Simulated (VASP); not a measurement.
# Zr in VASP: a series of runs

Aim: see how the results for Zr move with the level of theory and the settings. Levels: PBE-based screened hybrid with 25 % exact exchange, HSE06. Tasks: single point.

Everything below comes from runs of VASP 6.6.1. Logs are shortened: lines on timing, memory, paths and dates and some standing lists are left out, and cuts for length are marked.

**1. The cell of the first run**

Symmetry: P6_3/mmc, No. 194, hexagonal system. Conventional cell: a = 3.295 Å, b = 3.295 Å, c = 5.248 Å, α = 90.00°, β = 90.00°, γ = 120.00°. Within 4.3 Å of Zr (site symmetry -6m2) lie 12 Zr at 3.24 to 3.30 Å.

**2. Single point, PBE-based screened hybrid with 25 % exact exchange**

The input, POSCAR:

```
Zr
1.0
    3.2953886421      0.0000000000      0.0000000000
   -1.6476943210      2.8538902793      0.0000000000
    0.0000000000      0.0000000000      5.2479471970
Zr
2
Direct
    0.6666666667      0.3333333333      0.7500000000
    0.3333333333      0.6666666667      0.2500000000
```

The input, INCAR.step1:

```
PREC = Accurate
ENCUT = 450
EDIFF = 1E-5
ISMEAR = -1
SIGMA = 0.05
LREAL = F
LASPH = T
NELM = 120
ALGO = Normal
ISIF = 2
LWAVE = T
NBANDS = 19
GGA = PE
GGA_COMPAT = F
KPAR = 8
```

The input, INCAR.step2:

```
PREC = Accurate
ENCUT = 450
EDIFF = 1E-6
ISMEAR = -1
SIGMA = 0.05
LREAL = F
LASPH = T
NELM = 120
ALGO = Normal
ISIF = 2
LWAVE = F
LCHARG = T
GGA = PE
LHFCALC = T
AEXX = 0.25
HFSCREEN = 0.3
PRECFOCK = Normal
LVHAR = T
NBANDS = 19
ISTART = 1
GGA_COMPAT = F
KPAR = 8
```

The input, KPOINTS:

```
regular mesh
0
Gamma
  5 5 3
```

Potentials or basis: VASP PAW PBE potentials, release 64 (Zr_sv).

Started as:

```
$ cat potpaw_PBE.64/Zr_sv/POTCAR > POTCAR
$ cp INCAR.step1 INCAR
$ mpirun -np 8 vasp_std > vasp.out
$ cp INCAR.step2 INCAR
$ mpirun -np 8 vasp_std > vasp.out
```

OUTCAR:

```text
PREC = Accurate
   ENCUT = 450
   EDIFF = 1E-6
   ISMEAR = -1
   LREAL = F
   LASPH = T
   NELM = 120
   ISIF = 2
   GGA = PE
   LHFCALC = T
   AEXX = 0.25
   HFSCREEN = 0.3
   PRECFOCK = Normal
   ISTART = 1

 ion  position               nearest neighbor table
   1  0.667  0.333  0.750-   2 3.24   2 3.24   2 3.24   2 3.24   2 3.24   2 3.24
   2  0.333  0.667  0.250-   1 3.24   1 3.24   1 3.24   1 3.24   1 3.24   1 3.24

  LATTYP: Found a hexagonal cell.
 ALAT       =     3.2953886421
 C/A-ratio  =     1.5925123762

  Lattice vectors:

 A1 = (   3.2953886421,   0.0000000000,   0.0000000000)
 A2 = (  -1.6476943210,   2.8538902793,   0.0000000000)
 A3 = (   0.0000000000,   0.0000000000,   5.2479471970)

Analysis of symmetry for initial positions (statically):
=====================================================================
 Subroutine PRICEL returns:
 Original cell was already a primitive cell.

 Routine SETGRP: Setting up the symmetry group for a
 hexagonal supercell.

 Subroutine GETGRP returns: Found 24 space group operations
 (whereof 12 operations were pure point group operations)
 out of a pool of 24 trial point group operations.

The static configuration has the point symmetry D_3d.
 The point group associated with its full space group is D_6h.

Analysis of symmetry for dynamics (positions and initial velocities):
=====================================================================
 Subroutine PRICEL returns:
 Original cell was already a primitive cell.

 Routine SETGRP: Setting up the symmetry group for a
 hexagonal supercell.

 Subroutine GETGRP returns: Found 24 space group operations
 (whereof 12 operations were pure point group operations)
 out of a pool of 24 trial point group operations.

The dynamic configuration has the point symmetry D_3d.
 The point group associated with its full space group is D_6h.

 Subroutine INISYM returns: Found 24 space group operations
 (whereof 12 operations are pure point group operations),
 and found     1 'primitive' translations

----------------------------------------------------------------------------------------

                                     Primitive cell

  volume of cell :      49.3553

  direct lattice vectors                    reciprocal lattice vectors
     3.295388642  0.000000000  0.000000000     0.303454344  0.175199447  0.000000000
    -1.647694321  2.853890279  0.000000000     0.000000000  0.350398895  0.000000000
     0.000000000  0.000000000  5.247947197     0.000000000  0.000000000  0.190550698

  length of vectors
     3.295388642  3.295388642  5.247947197     0.350398895  0.350398895  0.190550698

  position of ions in fractional coordinates (direct lattice)
     0.666666667  0.333333333  0.750000000
     0.333333333  0.666666667  0.250000000

  ion indices of the primitive-cell ions
   primitive index   ion index
                 1           1
                 2           2

----------------------------------------------------------------------------------------

 KPOINTS: regular mesh

Automatic generation of k-mesh.
 Grid dimensions read from file:
 generate k-points for:    5    5    3

 Generating k-lattice:

  Cartesian coordinates                     Fractional coordinates (reciprocal lattice)
     0.060690869  0.035039889  0.000000000     0.200000000  0.000000000  0.000000000
     0.000000000  0.070079779  0.000000000     0.000000000  0.200000000  0.000000000
     0.000000000  0.000000000  0.063516899     0.000000000  0.000000000  0.333333333

  Length of vectors
     0.070079779  0.070079779  0.063516899

  Shift w.r.t. Gamma in fractional coordinates (k-lattice)
     0.000000000  0.000000000  0.000000000

 Subroutine IBZKPT returns following result:
 ===========================================

 Found     10 irreducible k-points:

 Following reciprocal coordinates:
            Coordinates               Weight
  0.000000  0.000000  0.000000      1.000000
  0.200000  0.000000  0.000000      6.000000
  0.400000 -0.000000  0.000000      6.000000
  0.200000  0.200000  0.000000      6.000000
  0.400000  0.200000  0.000000      6.000000
  0.000000  0.000000  0.333333      2.000000
  0.200000  0.000000  0.333333     12.000000
  0.400000 -0.000000  0.333333     12.000000
  0.200000  0.200000  0.333333     12.000000
  0.400000  0.200000  0.333333     12.000000
   k-points           NKPTS =     10   k-points in BZ     NKDIM =     75   number of bands    NBANDS=     19
   number of dos      NEDOS =    301   number of ions     NIONS =      2
   total plane-waves  NPLWV =  20736
   dimension x,y,z NGX =    24 NGY =   24 NGZ =   36
   dimension x,y,z NGXF=    48 NGYF=   48 NGZF=   72
   ions per type =               2
   NGX,Y,Z   is equivalent  to a cutoff of  12.11, 12.11, 11.40 a.u.
   NGXF,Y,Z  is equivalent  to a cutoff of  24.22, 24.22, 22.81 a.u.
 SYSTEM =  unknown system
   PREC   = accura    normal or accurate (medium, high low for compatibility)
   ISTART =      1    job   : 0-new  1-cont  2-samecut
   ICHARG =      0    charge: 1-file 2-atom 10-const
   ISPIN  =      1    spin polarized calculation?
   LNONCOLLINEAR =      F non collinear calculations
   LSORBIT =      F    spin-orbit coupling
   LASPH  =      T    aspherical Exc in radial PAW
   ENCUT  =  450.0 eV  33.07 Ry    5.75 a.u.   5.70  5.70  9.08*2*pi/ulx,y,z
   NELM   =    120;   NELMIN=  2; NELMDL=  0     # of ELM steps
   EDIFF  = 0.1E-05   stopping-criterion for ELM
   LREAL  =      F    real-space projection
   EDIFFG = 0.1E-04   stopping-criterion for IOM
   NSW    =      0    number of steps for IOM
   IBRION =     -1    ionic relax: 0-MD 1-quasi-New 2-CG
   NFREE  =      0    steps in history (QN), initial steepest desc. (CG)
   ISIF   =      2    stress and relaxation
   ISYM   =      3    0-nonsym 1-usesym 2-fastsym
   POTIM  = 0.5000    time-step for ionic-motion
   TEBEG  =    0.0;   TEEND  =   0.0 temperature during run
   PSTRESS=    0.0 pullay stress
   NELECT =      24.0000    total number of electrons
   NUPDOWN=      -1.0000    fix difference up-down
   EMIN   =  10.00;   EMAX   =-10.00  energy-range for DOS
   EFERMI =   0.00;   METHOD = LEGACY
   ISMEAR =    -1;   SIGMA  =   0.05  broadening in eV -4-tet -1-fermi 0-gaus
   EFERMI_NEDOS =   21; number of points for ismear=-14 and -15
   IALGO  =     38    algorithm
   IMIX   =      1    mixing-type and parameters
     AMIX     =   0.40;   BMIX     =  1.00
     AMIX_MAG =   1.60;   BMIX_MAG =  1.00
  volume/ion in A,a.u.               =      24.68       166.53
  Fermi-wavevector in a.u.,A,eV,Ry     =   1.287362  2.432762 22.548959  1.657302
  Thomas-Fermi vector in A             =   2.419381
   LORBIT       =      0    0 simple, 1 ext, 2 COOP (PROOUT), +10 PAW based schemes
   GGA     = PE    functional components
   LHFCALC =     T    Hartree Fock is set to
   PRECFOCK=normal    Normal, Fast or Accurate (Low or Medium for compatibility)
   ENCUT4O =  -1.0   cutoff for four orbital integrals eV
   NKREDX  =     1    reduce k-point grid by
   NKREDY  =     1    reduce k-point grid by
   NKREDZ  =     1    reduce k-point grid by
   AEXX    =    0.2500 exact exchange contribution
   HFSCREEN=    0.3000 screening length (either q_TF or 0.3 A-1)
   HFSCREENC=   0.3000 screening length for correlation (either q_TF or 0.3 A-1)
   ENCUTFOCK=  -1.0 apply spherical cutoff to Coloumb kernel
   IVDW    =     0    specifies the selected vdW correction
   LEPSILON=     F    determine dielectric tensor
   LRPA    =     F    only Hartree local field effects (RPA)
 non-spin polarized calculation
  energy-cutoff  :      450.00
  volume of cell :       49.36
 maximum number of plane-waves:      1087
 NGX is ok and might be reduce to    24

 number of electron      23.9999999 magnetization

 Free energy of the ion-electron system (eV)
  ---------------------------------------------------
  ext. energy  EPLUGINS =         0.00000000
  ---------------------------------------------------
  free energy    TOTEN  =       -18.95066122 eV

  energy without entropy =      -18.92898871  energy(sigma->0) =      -18.93982497

 E-fermi :   8.3733     XC(G=0):  -9.0860

 val. band max:        8.3376012966   @ k =   0.2000   0.0000   0.3333
 cond. band min:       8.3795867814   @ k =   0.0000   0.0000   0.3333
 fundamental gap:      0.0419854848
 Fermi energy:         8.3732767199

 k-point     1 :       0.0000    0.0000    0.0000
  band No.  band energies     occupation
      1     -44.0788      2.00000
      2     -43.9415      2.00000
      3     -21.1787      2.00000
      4     -20.3534      2.00000
      5     -20.3534      2.00000
      6     -20.2495      2.00000
[... 11 lines left out ...]
     18      10.9337      0.00000
     19      13.1493      0.00000

 k-point     2 :       0.2000    0.0000    0.0000
  band No.  band energies     occupation
      1     -44.0417      2.00000
      2     -43.9276      2.00000
      3     -21.0672      2.00000
      4     -20.5756      2.00000
      5     -20.4545      2.00000
      6     -20.4198      2.00000
[... 11 lines left out ...]
     18      11.1999      0.00000
     19      13.6426      0.00000

 k-point     3 :       0.4000   -0.0000    0.0000
  band No.  band energies     occupation
      1     -43.9729      2.00000
      2     -43.9133      2.00000
      3     -20.9421      2.00000
      4     -20.8280      2.00000
      5     -20.7802      2.00000
      6     -20.5184      2.00000
[... 11 lines left out ...]
     18      13.3068      0.00000
     19      14.0008      0.00000

 k-point     4 :       0.2000    0.2000    0.0000
  band No.  band energies     occupation
      1     -43.9878      2.00000
      2     -43.9143      2.00000
      3     -20.8865      2.00000
      4     -20.7726      2.00000
      5     -20.7448      2.00000
      6     -20.5068      2.00000
[... 99 lines left out ...]
     18      13.1935      0.00000
     19      13.6467      0.00000

 k-point     9 :       0.2000    0.2000    0.3333
  band No.  band energies     occupation
      1     -43.9694      2.00000
      2     -43.9327      2.00000
      3     -20.9552      2.00000
      4     -20.8572      2.00000
      5     -20.5544      2.00000
      6     -20.5449      2.00000
[... 11 lines left out ...]
     18      13.1281      0.00000
     19      13.7591      0.00000

 k-point    10 :       0.4000    0.2000    0.3333
  band No.  band energies     occupation
      1     -43.9369      2.00000
      2     -43.9232      2.00000
      3     -21.0079      2.00000
      4     -20.9398      2.00000
      5     -20.6895      2.00000
      6     -20.5602      2.00000
[... 11 lines left out ...]
     18      13.6129      0.00000
     19      15.1118      0.00000

------------------------ aborting loop because EDIFF is reached ----------------------------------------

  FORCE on cell =-STRESS in cart. coord.  units (eV):
  Direction    XX          YY          ZZ          XY          YZ          ZX
  --------------------------------------------------------------------------------------
  -------------------------------------------------------------------------------------
  Total       -1.2174067     -1.2174067     -1.9626852     -0.0000000      0.0000000      0.0000000
  in kB      -39.5196324    -39.5196324    -63.7129716     -0.0000000      0.0000000      0.0000000
  external PRESSURE =     -47.5840788 kB  Pullay stress =       0.0000000 kB

 VOLUME and BASIS-vectors are now :
 -----------------------------------------------------------------------------
  energy-cutoff  :      450.00
  volume of cell :       49.36
      direct lattice vectors                 reciprocal lattice vectors
     3.295388642  0.000000000  0.000000000     0.303454344  0.175199447  0.000000000
    -1.647694321  2.853890279  0.000000000     0.000000000  0.350398895  0.000000000
     0.000000000  0.000000000  5.247947197     0.000000000  0.000000000  0.190550698

 POSITION                                       TOTAL-FORCE (eV/Angst)
 -----------------------------------------------------------------------------------
      1.64769      0.95130      3.93596        -0.000000      0.000000     -0.000000
     -0.00000      1.90259      1.31199         0.000000     -0.000000      0.000000
 -----------------------------------------------------------------------------------
    total drift:                                0.000000     -0.000000     -0.000000

  FREE ENERGIE OF THE ION-ELECTRON SYSTEM (eV)
  ---------------------------------------------------
  free  energy   TOTEN  =       -18.9506612235 eV

  energy  without entropy=      -18.9289887088  energy(sigma->0) =      -18.93982497
```

It took 4.6 min on 8 MPI ranks of AMD EPYC 7R13 (Zen 3), shared host; peak memory 0.22 GiB.

What came out:

| Quantity | Value |
| --- | --- |
| Free energy | -18.9507 eV |
| Pressure | -4.8 GPa |
| Band gap on the k mesh | zero (bands 12 and 13 overlap by 1.21 eV) |

Levels at points of the mesh, in eV from the Fermi level:
```csv
k point,band 9,band 10,band 11,band 12,band 13,band 14,band 15,band 16
"(0.00, 0.00, 0.00)",-6.37,-3.21,0.76,1.15,1.15,1.37,1.91,1.91
```

Caveat: the k points lie up to 0.44 Å⁻¹ apart, too coarse for converged energies and pressures of a metal; the PAW data sets were made with another functional, which shifts forces and pressure a little.

**3. Single point, HSE06**

This run uses another cell than the first one, of 21.88 Å³/atom.

The input, POSCAR:

```
Zr
1.0
    3.1660223034      0.0000000000      0.0000000000
   -1.5830111517      2.7418557436      0.0000000000
    0.0000000000      0.0000000000      5.0419297016
Zr
2
Direct
    0.6666666667      0.3333333333      0.7500000000
    0.3333333333      0.6666666667      0.2500000000
```

The input, INCAR.step1:

```
ALGO = Normal ; EDIFF = 1E-5
ENCUT = 520 ; GGA = PE
ISIF = 2 ; ISMEAR = -1
LASPH = True ; LCHARG = False
LREAL = False ; LWAVE = True
NBANDS = 19 ; NELM = 100
PREC = Accurate ; SIGMA = 0.05
```

The input, INCAR.step2:

```
ALGO = Normal ; EDIFF = 1E-7
ENCUT = 520 ; GGA = PE
HFSCREEN = 0.2079 ; ISIF = 2
ISMEAR = -1 ; ISTART = 1
LASPH = True ; LCHARG = False
LHFCALC = True ; LREAL = False
LWAVE = False ; NBANDS = 19
NELM = 100 ; PREC = Accurate
PRECFOCK = Normal ; SIGMA = 0.05
```

The input, KPOINTS:

```
k-points
0
Gamma
  6 6 4
```

Potentials or basis: VASP PAW PBE potentials, release 64 (Zr_sv).

Started as:

```
$ cat potpaw_PBE.64/Zr_sv/POTCAR > POTCAR
$ cp INCAR.step1 INCAR
$ mpirun -np 1 vasp_std > vasp.out
$ cp INCAR.step2 INCAR
$ mpirun -np 1 vasp_std > vasp.out
```

Wall time 76 min (1 thread of AMD EPYC 7R13 (Zen 3), shared host); peak memory 0.25 GiB.

Results (log left out):

* Free energy: -19.5332 eV
* Pressure: 7.3 GPa
* Band gap on the k mesh: zero (bands 12 and 13 overlap by 1.42 eV)

Stress tensor (GPa, compression positive):
```
7.52 0.00 0.00
0.00 7.52 0.00
0.00 0.00 6.97
```

Levels at points of the mesh, in eV from the Fermi level:
| k point | band 10 | band 11 | band 12 | band 13 | band 14 | band 15 |
| --- | --- | --- | --- | --- | --- | --- |
| (0.00, 0.00, 0.00) | -3.88 | 1.04 | 1.07 | 1.07 | 1.36 | 2.03 |
| (0.50, 0.00, 0.00) | -3.25 | -2.85 | -0.60 | 0.87 | 1.03 | 1.90 |
| (0.00, 0.00, 0.50) | -4.88 | -0.06 | -0.06 | 1.03 | 1.03 | 1.03 |
| (0.50, 0.00, 0.50) | -3.68 | -1.48 | -1.48 | 1.77 | 1.77 | 2.80 |

Caveat: the k points lie up to 0.38 Å⁻¹ apart, too coarse for converged energies and pressures of a metal; the PAW data sets were made with another functional, which shifts forces and pressure a little.

[end of part 1 of 2]

The gap in the log of VASP goes by the Fermi energy; the results here count the filled bands.